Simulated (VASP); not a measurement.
# Mo3H (Cmmm) in VASP: single point with PBE

Aim: the single point of Mo3H with PBE.

Everything below comes from runs of VASP 6.6.1. Logs are shortened: lines on timing, memory, paths and dates and some standing lists are left out, and cuts for length are marked.

### Step 1. The cell of the first run

The typed cell holds 4 atoms: a = 4.156 Å, b = 4.156 Å, c = 3.188 Å, α = 90.00°, β = 90.00°, γ = 90.06°.

The cell was generated, and may not be a known phase.

### Step 2. Single point, PBE

The input, INCAR:

```
SYSTEM = Mo3H
PREC = Accurate
ENCUT = 520
EDIFF = 1E-7
ISMEAR = 0
SIGMA = 0.2
LREAL = .False.
LASPH = .True.
NELM = 80
ALGO = Normal
ISIF = 2
LWAVE = .False.
LCHARG = .False.
GGA = PE
NBANDS = 30
```

The input, KPOINTS:

```
regular mesh
0
Gamma
  5 5 7
  0 0 0
```

The input, POSCAR:

```
Mo3H
1.0
    2.9372389306     -2.9401360631      0.0000000000
    2.9372389306      2.9401360631      0.0000000000
    0.0000000000      0.0000000000      3.1876861586
H Mo
1 3
Direct
    0.0000000000      0.0000000000      0.0000000000
    0.5000000000      0.5000000000      0.0000000000
    0.0000000000      0.5000000000      0.5000000000
    0.5000000000      0.0000000000      0.5000000000
```

Potentials or basis: VASP PAW PBE potentials, release 64 (H, Mo_sv).

Command:

```
cat potpaw_PBE.64/H/POTCAR potpaw_PBE.64/Mo_sv/POTCAR > POTCAR
mpirun -np 1 vasp_std > vasp.out
```

OUTCAR:

```text
SYSTEM = Mo3H
   PREC = Accurate
   ENCUT = 520
   EDIFF = 1E-7
   ISMEAR = 0
   LREAL = .False.
   LASPH = .True.
   NELM = 80
   ISIF = 2
   GGA = PE

 ion  position               nearest neighbor table
   1  0.000  0.000  0.000-
   2  0.500  0.500  0.000-   3 2.62   4 2.62   3 2.62   4 2.62   4 2.62   4 2.62   3 2.62   3 2.62

   3  0.000  0.500  0.500-   2 2.62   2 2.62   2 2.62   2 2.62   4 2.94   4 2.94   4 2.94   4 2.94

   4  0.500  0.000  0.500-   2 2.62   2 2.62   2 2.62   2 2.62   3 2.94   3 2.94   3 2.94   3 2.94

  LATTYP: Found a base centered orthorhombic cell.
 ALAT       =     5.8744778612
 B/A-ratio  =     1.0009863455
 C/A-ratio  =     0.5426331044

  Lattice vectors:

 A1 = (   2.9372389306,  -2.9401360631,   0.0000000000)
 A2 = (   2.9372389306,   2.9401360631,   0.0000000000)
 A3 = (   0.0000000000,   0.0000000000,   3.1876861586)

Analysis of symmetry for initial positions (statically):
=====================================================================
 Subroutine PRICEL returns:
 Original cell was already a primitive cell.

 Routine SETGRP: Setting up the symmetry group for a
 base centered orthorhombic supercell.

 Subroutine GETGRP returns: Found  8 space group operations
 (whereof  8 operations were pure point group operations)
 out of a pool of  8 trial point group operations.

The static configuration has the point symmetry D_2h.

Analysis of symmetry for dynamics (positions and initial velocities):
=====================================================================
 Subroutine PRICEL returns:
 Original cell was already a primitive cell.

 Routine SETGRP: Setting up the symmetry group for a
 base centered orthorhombic supercell.

 Subroutine GETGRP returns: Found  8 space group operations
 (whereof  8 operations were pure point group operations)
 out of a pool of  8 trial point group operations.

The dynamic configuration has the point symmetry D_2h.

 Subroutine INISYM returns: Found  8 space group operations
 (whereof  8 operations are pure point group operations),
 and found     1 'primitive' translations

----------------------------------------------------------------------------------------

                                     Primitive cell

  volume of cell :      55.0570

  direct lattice vectors                    reciprocal lattice vectors
     2.937238931 -2.940136063  0.000000000     0.170227895 -0.170060157  0.000000000
     2.937238931  2.940136063  0.000000000     0.170227895  0.170060157  0.000000000
     0.000000000  0.000000000  3.187686159     0.000000000  0.000000000  0.313707169

  length of vectors
     4.155932219  4.155932219  3.187686159     0.240620018  0.240620018  0.313707169

  position of ions in fractional coordinates (direct lattice)
     0.000000000  0.000000000  0.000000000
     0.500000000  0.500000000  0.000000000
     0.000000000  0.500000000  0.500000000
     0.500000000  0.000000000  0.500000000

  ion indices of the primitive-cell ions
   primitive index   ion index
                 1           1
                 2           2
                 3           3
                 4           4

----------------------------------------------------------------------------------------

 KPOINTS: regular mesh

Automatic generation of k-mesh.
 Grid dimensions read from file:
 generate k-points for:    5    5    7

 Generating k-lattice:

  Cartesian coordinates                     Fractional coordinates (reciprocal lattice)
     0.034045579 -0.034012031  0.000000000     0.200000000  0.000000000  0.000000000
     0.034045579  0.034012031  0.000000000     0.000000000  0.200000000  0.000000000
     0.000000000  0.000000000  0.044815310     0.000000000  0.000000000  0.142857143

  Length of vectors
     0.048124004  0.048124004  0.044815310

  Shift w.r.t. Gamma in fractional coordinates (k-lattice)
     0.000000000  0.000000000  0.000000000

 Subroutine IBZKPT returns following result:
 ===========================================

 Found     36 irreducible k-points:

 Following reciprocal coordinates:
            Coordinates               Weight
  0.000000  0.000000  0.000000      1.000000
  0.200000  0.000000  0.000000      4.000000
  0.400000  0.000000  0.000000      4.000000
  0.200000  0.200000  0.000000      2.000000
  0.400000  0.200000  0.000000      4.000000
 -0.400000  0.200000  0.000000      4.000000
[... 16 lines left out ...]
  0.400000  0.200000  0.285714      8.000000
 -0.400000  0.200000  0.285714      8.000000
 [... further k-points ...]
   k-points           NKPTS =     36   k-points in BZ     NKDIM =     36   number of bands    NBANDS=     30
   number of dos      NEDOS =    301   number of ions     NIONS =      4
   total plane-waves  NPLWV =  24576
   dimension x,y,z NGX =    32 NGY =   32 NGZ =   24
   dimension x,y,z NGXF=    64 NGYF=   64 NGZF=   48
   ions per type =               1   3
   NGX,Y,Z   is equivalent  to a cutoff of  12.80, 12.80, 12.52 a.u.
   NGXF,Y,Z  is equivalent  to a cutoff of  25.60, 25.60, 25.03 a.u.
 SYSTEM =  Mo3H
   PREC   = accura    normal or accurate (medium, high low for compatibility)
   ISTART =      0    job   : 0-new  1-cont  2-samecut
   ICHARG =      2    charge: 1-file 2-atom 10-const
   ISPIN  =      1    spin polarized calculation?
   LNONCOLLINEAR =      F non collinear calculations
   LSORBIT =      F    spin-orbit coupling
   LASPH  =      T    aspherical Exc in radial PAW
   ENCUT  =  520.0 eV  38.22 Ry    6.18 a.u.   7.73  7.73  5.93*2*pi/ulx,y,z
   NELM   =     80;   NELMIN=  2; NELMDL= -5     # of ELM steps
   EDIFF  = 0.1E-06   stopping-criterion for ELM
   LREAL  =      F    real-space projection
   EDIFFG = 0.1E-05   stopping-criterion for IOM
   NSW    =      0    number of steps for IOM
   IBRION =     -1    ionic relax: 0-MD 1-quasi-New 2-CG
   NFREE  =      0    steps in history (QN), initial steepest desc. (CG)
   ISIF   =      2    stress and relaxation
   ISYM   =      2    0-nonsym 1-usesym 2-fastsym
   POTIM  = 0.5000    time-step for ionic-motion
   TEBEG  =    0.0;   TEEND  =   0.0 temperature during run
   PSTRESS=    0.0 pullay stress
   NELECT =      43.0000    total number of electrons
   NUPDOWN=      -1.0000    fix difference up-down
   EMIN   =  10.00;   EMAX   =-10.00  energy-range for DOS
   EFERMI =   0.00;   METHOD = LEGACY
   ISMEAR =     0;   SIGMA  =   0.20  broadening in eV -4-tet -1-fermi 0-gaus
   EFERMI_NEDOS =   21; number of points for ismear=-14 and -15
   IALGO  =     38    algorithm
   IMIX   =      4    mixing-type and parameters
     AMIX     =   0.40;   BMIX     =  1.00
     AMIX_MAG =   1.60;   BMIX_MAG =  1.00
  volume/ion in A,a.u.               =      13.76        92.89
  Fermi-wavevector in a.u.,A,eV,Ry     =   1.507626  2.849000 30.925166  2.272936
  Thomas-Fermi vector in A             =   2.618187
   LORBIT       =      0    0 simple, 1 ext, 2 COOP (PROOUT), +10 PAW based schemes
   GGA     = PE    functional components
   LHFCALC =     F    Hartree Fock is set to
   AEXX    =    0.0000 exact exchange contribution
   IVDW    =     0    specifies the selected vdW correction
   LEPSILON=     F    determine dielectric tensor
   LRPA    =     F    only Hartree local field effects (RPA)
 non-spin polarized calculation
 Gauss-broadening in eV      SIGMA  =   0.20
  energy-cutoff  :      520.00
  volume of cell :       55.06
 maximum number of plane-waves:      1496
   NGX = 15   NGY = 15   NGZ = 11

 number of electron      42.9999999 magnetization

 Free energy of the ion-electron system (eV)
  ---------------------------------------------------
  ext. energy  EPLUGINS =         0.00000000
  ---------------------------------------------------
  free energy    TOTEN  =       -32.70967052 eV

  energy without entropy =      -32.65235130  energy(sigma->0) =      -32.68101091

 E-fermi :  10.5177     XC(G=0): -12.5857

 val. band max:       10.4556466390   @ k =  -0.4000   0.2000   0.0000
 cond. band min:      10.5566748934   @ k =   0.2000   0.0000   0.1429
 fundamental gap:      0.1010282544
 Fermi energy:        10.5176510149

 k-point     1 :       0.0000    0.0000    0.0000
  band No.  band energies     occupation
      1     -50.6087      2.00000
      2     -50.3412      2.00000
      3     -50.0659      2.00000
      4     -25.3143      2.00000
      5     -25.3123      2.00000
      6     -24.9529      2.00000
[... 22 lines left out ...]
     29      14.6915      0.00000
     30      16.0660      0.00000

 k-point     2 :       0.2000    0.0000    0.0000
  band No.  band energies     occupation
      1     -50.5815      2.00000
      2     -50.3515      2.00000
      3     -50.0845      2.00000
      4     -25.2882      2.00000
      5     -25.1711      2.00000
      6     -24.9008      2.00000
[... 22 lines left out ...]
     29      15.1656      0.00000
     30      15.9336      0.00000

 k-point     3 :       0.4000    0.0000    0.0000
  band No.  band energies     occupation
      1     -50.5230      2.00000
      2     -50.3819      2.00000
      3     -50.1155      2.00000
      4     -25.2438      2.00000
      5     -24.7978      2.00000
      6     -24.7956      2.00000
[... 22 lines left out ...]
     29      14.8590      0.00000
     30      16.0465      0.00000

 k-point     4 :       0.2000    0.2000    0.0000
  band No.  band energies     occupation
      1     -50.5541      2.00000
      2     -50.3585      2.00000
      3     -50.1067      2.00000
      4     -25.1982      2.00000
      5     -25.0984      2.00000
      6     -24.8451      2.00000
[... 22 lines left out ...]
     29      14.9525      0.00000
     30      15.4285      0.00000

 k-point     5 :       0.4000    0.2000    0.0000
  band No.  band energies     occupation
      1     -50.4938      2.00000
      2     -50.3823      2.00000
      3     -50.1458      2.00000
      4     -25.1277      2.00000
      5     -24.7712      2.00000
      6     -24.7286      2.00000
[... 22 lines left out ...]
     29      14.6274      0.00000
     30      14.8037      0.00000
[... 526 lines left out ...]
     29      13.8219      0.00000
     30      15.7731      0.00000

 k-point    22 :       0.2000    0.2000    0.2857
  band No.  band energies     occupation
      1     -50.4770      2.00000
      2     -50.3475      2.00000
      3     -50.1637      2.00000
      4     -25.2804      2.00000
      5     -24.9818      2.00000
      6     -24.6586      2.00000
[... 22 lines left out ...]
     29      14.4673      0.00000
     30      17.5165      0.00000

 k-point    23 :       0.4000    0.2000    0.2857
  band No.  band energies     occupation
      1     -50.4344      2.00000
      2     -50.3703      2.00000
      3     -50.1837      2.00000
      4     -25.3202      2.00000
      5     -25.0282      2.00000
      6     -24.8037      2.00000
[... 22 lines left out ...]
     29      14.3948      0.00000
     30      15.8811      0.00000

 k-point    24 :      -0.4000    0.2000    0.2857
  band No.  band energies     occupation
      1     -50.4346      2.00000
      2     -50.3701      2.00000
      3     -50.1838      2.00000
      4     -25.3208      2.00000
      5     -25.0277      2.00000
      6     -24.8039      2.00000
[... 22 lines left out ...]
     29      14.4012      0.00000
     30      15.8792      0.00000

 [... further k-points ...]

------------------------ aborting loop because EDIFF is reached ----------------------------------------

  FORCE on cell =-STRESS in cart. coord.  units (eV):
  Direction    XX          YY          ZZ          XY          YZ          ZX
  --------------------------------------------------------------------------------------
  -------------------------------------------------------------------------------------
  Total        0.1521075      0.1401895      0.1318413      0.0000000      0.0000000      0.0000000
  in kB        4.4263828      4.0795658      3.8366299      0.0000000      0.0000000      0.0000000
  external PRESSURE =       4.1141928 kB  Pullay stress =       0.0000000 kB

 VOLUME and BASIS-vectors are now :
 -----------------------------------------------------------------------------
  energy-cutoff  :      520.00
  volume of cell :       55.06
      direct lattice vectors                 reciprocal lattice vectors
     2.937238931 -2.940136063  0.000000000     0.170227895 -0.170060157  0.000000000
     2.937238931  2.940136063  0.000000000     0.170227895  0.170060157  0.000000000
     0.000000000  0.000000000  3.187686159     0.000000000  0.000000000  0.313707169

 POSITION                                       TOTAL-FORCE (eV/Angst)
 -----------------------------------------------------------------------------------
      0.00000      0.00000      0.00000        -0.000000      0.000000      0.000000
      2.93724      0.00000      0.00000         0.000000     -0.000000      0.000000
      1.46862      1.47007      1.59384        -0.000000      0.000000      0.000000
      1.46862     -1.47007      1.59384         0.000000      0.000000      0.000000
 -----------------------------------------------------------------------------------
    total drift:                               -0.000000     -0.000000     -0.000000

  FREE ENERGIE OF THE ION-ELECTRON SYSTEM (eV)
  ---------------------------------------------------
  free  energy   TOTEN  =       -32.7096705164 eV

  energy  without entropy=      -32.6523512988  energy(sigma->0) =      -32.68101091
```

Wall time 19 s (1 thread of Intel Xeon 6975P-C (Granite Rapids), shared host); peak memory 0.19 GiB.

What came out:

```yaml
Free_energy: -32.7097 eV
Pressure: 0.4 GPa
Band_gap_on_the_k_mesh: zero (an odd number of electrons rules out a gap without spin polarisation)
```

Levels at points of the mesh, in eV from the Fermi level:
```csv
k point,band 19,band 20,band 21,band 22,band 23,band 24,band 25,band 26
"(0.00, 0.00, 0.00)",-3.38,1.10,1.15,1.16,2.21,2.49,2.92,2.93
```

The gap in the log of VASP goes by the Fermi energy; the results here count the filled bands.